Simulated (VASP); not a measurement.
## CsH: single point with r2SCAN

The system is CsH.

```xyz
2
Lattice="3.8184 -0.0095 -0.0095 -0.0095 3.8184 -0.0095 -0.0095 -0.0095 3.8184" Properties=species:S:1:pos:R:3 pbc="T T T"
Cs    0.0000    0.0000    0.0000
H     1.8997    1.8997    1.8997
```

This cell differs from its parent crystal: equal xy, yz and zx engineering shears of -0.5 %.

```yaml
Program: VASP 6.6.1
Task: single point
Functional: r2SCAN
Potentials_or_basis: VASP PAW PBE potentials, release 64 (Cs_sv, H)
Cutoff: 550 eV
k_mesh: 6 × 6 × 6
Occupations: gaussian, width 0.01 eV
Spin: no spin polarisation
```

| Property | Result |
| --- | --- |
| Pressure | 0.0 GPa |
| Band gap on the k mesh | 3.14 eV |

Levels at points of the mesh, in eV from the valence-band top:
| k point | band 1 | band 2 | band 3 | band 4 | band 5 | band 6 | band 7 | band 8 | band 9 | band 10 |
| --- | --- | --- | --- | --- | --- | --- | --- | --- | --- | --- |
| (0.00, 0.00, 0.00) | -22.48 | -8.18 | -8.17 | -8.17 | -1.90 | 3.81 | 3.81 | 7.97 | 9.97 | 9.98 |
| (0.50, 0.00, 0.00) | -22.32 | -9.70 | -8.02 | -8.02 | -0.25 | 3.21 | 4.60 | 6.59 | 6.61 | 10.40 |
| (0.50, 0.50, 0.00) | -22.17 | -9.39 | -9.38 | -7.88 | -1.23 | 4.99 | 6.84 | 7.40 | 7.45 | 7.56 |
| (0.50, 0.50, 0.50) | -22.02 | -9.16 | -9.16 | -9.15 | 0.00 | 3.14 | 3.14 | 3.18 | 12.24 | 12.24 |

Wall time 52 s on 1 thread of Intel Xeon 8481C (shared host), peak memory 0.18 GiB.

Caveat: the cell differs from its parent crystal (equal xy, yz and zx engineering shears of -0.5 %); the PAW data sets were made with another functional, which shifts forces and pressure a little; spin-orbit coupling is left out, which moves the levels of the heavy elements. A k mesh can miss the band edges.
